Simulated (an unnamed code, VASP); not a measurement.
## Al2Ru: VASP beside the unnamed code

```
Ru Al
1.0
    -1.56042    1.56042    4.22181
     1.56042   -1.56042    4.22181
     1.56042    1.56042   -4.22181
Ru Al
1 2
Cartesian
  0.0000 0.0000 0.0000
  0.0000 0.0000 2.8776
  0.0000 0.0000 5.5660
```

Alike in both runs: functional PBEsol; k mesh 9 × 9 × 9; occupations fermi-dirac, width 0.05 eV; non-collinear spin, spin-orbit coupling.

|  | VASP | unnamed code |
| --- | --- | --- |
| version | VASP 6.6.1 | unnamed code |
| potentials or method | VASP PAW PBE potentials, release 64 (Ru_pv, Al), cutoff 500 eV | all-electron LAPW, relativistic spinors |
| task | single point | band structure |

The unnamed code gave:

```
pressure (GPa)                                                : -0.5
traceless stress, the component that is largest in VASP (GPa) : -0.60
rms of the force components (eV/Å)                            : 0.025
```

Estimate VASP's values.

pressure (GPa): -0.3; traceless stress, the component that is largest in VASP (GPa): -0.57; rms of the force components (eV/Å): 0.025.

VASP's potentials were made for PBE, not for PBEsol. Atom by atom the forces differ by 0.000 eV/Å (rms over components). The unnamed code ran all-electron here, and VASP with PAW potentials.

Noted on the unnamed code's run: the k mesh is thin for a metal, which can move the energy by tens of meV per atom.

Cost of the runs:

|  | VASP | unnamed code |
| --- | --- | --- |
| wall time | not given | 121 s |
| run on | 1 core | 2 threads |
| processor | Intel Xeon 8259CL | Arm Neoverse V2 |
| launch command | `mpirun -np 1 vasp_ncl > vasp.out` | `dft run input.yaml --threads 2 --pin off --max-ram 8192MiB --backend cpu --events-out ev --progress --plain --runs-dir out` |

Each time is that of a single run on a shared host, so it is rough. A run may also have computed things that aren't shown. The unnamed code was a development build. These times show the scale of the cost.
